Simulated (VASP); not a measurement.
Set up this calculation in VASP 6.6.1, as the native input.

| Property | Result |
| --- | --- |
| Task | relaxation of cell and atoms |
| Functional | LDA |
| Potentials or basis | VASP PAW LDA potentials, release 64 (Ta_pv, Ag) |
| Cutoff | 500 eV |
| k mesh | 6 × 6 × 6 |
| Occupations | fermi-dirac, width 0.05 eV |
| Spin | no spin polarisation |
| Dipole correction | no |
| Further INCAR settings | ALGO = Normal; EDIFF = 1e-07; IBRION = 2; EDIFFG = -0.01; NSW = 80; ISIF = 3 |

The structure of Ta3Ag lies in POSCAR:

```
Ta3Ag
1.0
    4.0667413402      0.0000000000      0.0000000000
    0.0000000000      4.0667413402      0.0000000000
    0.0000000000      0.0000000000      4.0667413402
Ta Ag
3 1
Direct
    0.0000000000      0.0000000000      0.0000000000
    0.0000000000      0.5000000000      0.5000000000
    0.5000000000      0.0000000000      0.5000000000
    0.5000000000      0.5000000000      0.0000000000
```

The input as run:

INCAR

```
ALGO = Normal
EDIFF = 1E-7
EDIFFG = -0.01
ENCUT = 500
GGA_COMPAT = F
IBRION = 2
ISIF = 3
ISMEAR = -1
LASPH = T
LCHARG = F
LREAL = F
LWAVE = F
NELM = 120
NELMIN = 4
NSW = 80
PREC = Accurate
SIGMA = 0.05
```

KPOINTS

```
k-points
0
Gamma
  6 6 6
```

Potentials or basis: VASP PAW LDA potentials, release 64 (Ta_pv, Ag).

The run is started by

```sh
$ cat potpaw_LDA.64/Ta_pv/POTCAR potpaw_LDA.64/Ag/POTCAR > POTCAR
$ mpirun -np 1 vasp_std > vasp.out
```

It gave:

The relaxed volume is 16.96 Å³/atom and the relaxed cell is a = 4.079 Å, b = 4.079 Å, c = 4.079 Å, α = 90.00°, β = 90.00°, γ = 90.00°. The space group after relaxing (to 0.1 Å) is Pm-3m (No. 221). The energy gained by relaxing is 0.8 meV/atom. The ionic steps are 3. The pressure after relaxing is 0.0 GPa. The band gap on the k mesh is zero (bands 22 and 23 overlap by 2.96 eV).

Caveat: spin-orbit coupling is left out, which moves the levels of the heavy elements.

Wall time 64 s on 1 thread of Intel Xeon 8481C, with other jobs on the host, peak memory 0.17 GiB.
